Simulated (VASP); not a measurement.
Set up this calculation in VASP 6.6.1, as the native input.

| Quantity | Value |
| --- | --- |
| Task | single point |
| Functional | PBE |
| Dispersion | D3(BJ) |
| Potentials or basis | VASP PAW PBE potentials, release 64 (C, Cl, H) |
| Cutoff | 520 eV |
| k mesh | 6 × 6 × 1 |
| Occupations | gaussian, width 0.1 eV |
| Spin | no spin polarisation |
| Dipole correction | yes |
| Further INCAR settings | ALGO = Normal; EDIFF = 1e-06; NBANDS = 31; NELMDL = -8 |

The structure of HC8Cl lies in POSCAR:

```
HC8Cl
1.0
    4.9314011751      0.0000000000      0.0000000000
   -2.4657005876      4.2707186939      0.0000000000
    0.0000000000      0.0000000000     18.0000000000
C Cl H
8 1 1
Direct
    0.1666666667      0.3333333333      0.2222222222
    0.1666666667      0.8333333333      0.2222222222
    0.6666666667      0.3333333333      0.2222222222
    0.6666666667      0.8333333333      0.2222222222
    0.3333333333      0.1666666667      0.2222222222
    0.3333333333      0.6666666667      0.2222222222
    0.8333333333      0.1666666667      0.2222222222
    0.8333333333      0.6666666667      0.2222222222
    0.0206635381      0.3333333333      0.2844444444
    0.3126697953      0.3333333333      0.2844444444
```

These files were run (other wordings do the same):

INCAR

```
ALGO     = Normal         # electronic algorithm
DIPOL    = 0.5 0.5 0.235
EDIFF    = 1E-6           # SCF threshold, eV
ENCUT    = 520            # plane-wave cutoff, eV
GGA      = PE             # functional
GGA_COMPAT= False        
IDIPOL   = 3            
ISIF     = 2              # what is computed and relaxed
ISMEAR   = 0              # smearing method
IVDW     = 12             # dispersion correction
LASPH    = True           # aspherical terms in the spheres
LCHARG   = False          # write CHGCAR
LDIPOL   = True         
LREAL    = False          # projectors in reciprocal space
LWAVE    = False          # write WAVECAR
NBANDS   = 31             # bands
NELM     = 120            # most SCF steps
NELMDL   = -8           
PREC     = Accurate       # precision mode
SIGMA    = 0.1            # smearing width, eV
```

KPOINTS

```
k-points
0
Gamma
  6 6 1
```

Potentials or basis: VASP PAW PBE potentials, release 64 (C, Cl, H).

The run is started by

```sh
$ cat potpaw_PBE.64/C/POTCAR potpaw_PBE.64/Cl/POTCAR potpaw_PBE.64/H/POTCAR > POTCAR
$ mpirun -np 1 vasp_std > vasp.out
```

It gave:

* Largest force: 43.094 eV/Å
* Band gap on the k mesh: 0.15 eV (least direct gap 0.31 eV)
* Dispersion energy per atom: -0.092 eV

Run time: 16 min on 1 thread of Intel Xeon 8259CL, with other jobs on the host, peak memory 0.61 GiB.
